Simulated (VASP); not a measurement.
## Sb2Pt: relaxation of cell and atoms with PBE

Sb2Pt:

```xyz
3
Lattice="0.0000 3.2070 3.2070 3.2070 0.0000 3.2070 3.2070 3.2070 0.0000" Properties=species:S:1:pos:R:3 pbc="T T T"
Sb    1.6035    1.6035    1.6035
Sb    4.8104    4.8104    4.8104
Pt    0.0000    0.0000    0.0000
```

```
Program                : VASP 6.6.1
Task                   : relaxation of cell and atoms
Functional             : PBE
Potentials or basis    : VASP PAW PBE potentials, release 64 (Sb, Pt)
Cutoff                 : 600 eV
k mesh                 : 6 × 6 × 6
Occupations            : gaussian, width 0.1 eV
Spin                   : no spin polarisation
Dipole correction      : no
Further INCAR settings : ALGO = Normal; EDIFF = 1e-07; IBRION = 2; EDIFFG = -0.05; NSW = 80; ISIF = 3
```

```
Relaxed volume                        : 24.48 Å³/atom
Relaxed cell                          : a = 4.701 Å, b = 4.701 Å, c = 4.701 Å, α = 60.00°, β = 60.00°, γ = 60.00°
Space group after relaxing (to 0.1 Å) : Fm-3m (No. 225)
Energy gained by relaxing             : 87.9 meV/atom
Ionic steps                           : 3
Pressure after relaxing               : -0.3 GPa
Band gap on the k mesh                : zero (bands 10 and 11 overlap by 1.95 eV)
```

The path:
```csv
step,energy change (eV),largest force (eV/Å),pressure (GPa),volume (Å³)
1,0.0000,0.0000,12.98,65.96
2,0.1364,0.0000,-9.92,84.48
3,-0.2638,0.0000,-0.29,73.45
```

Final structure:
```
Sb Pt
1.0
     0.00000    3.32387    3.32387
     3.32387    0.00000    3.32387
     3.32387    3.32387    0.00000
Sb Pt
2 1
Direct
  0.25000 0.25000 0.25000
  0.75000 0.75000 0.75000
  0.00000 0.00000 0.00000
```

Levels at points of the mesh, in eV from the Fermi level:
```
           k point  band 8  band 9  band 10  band 11  band 12  band 13
(0.00, 0.00, 0.00)    1.10    1.10     1.10     1.18     1.18     1.18
(0.50, 0.00, 0.00)   -1.83   -1.83    -1.05    -0.85     1.43     1.43
(0.50, 0.50, 0.00)   -3.38   -3.18    -1.63     1.56     4.39     4.39
```

Wall time 36 s on 1 thread of Intel(R) Xeon(R) 6975P-C (Granite Rapids) (shared host), peak memory 0.22 GiB.

Caveat: spin-orbit coupling is left out, which moves the levels of the heavy elements. PBE usually gives volumes a little too large and moduli too small.
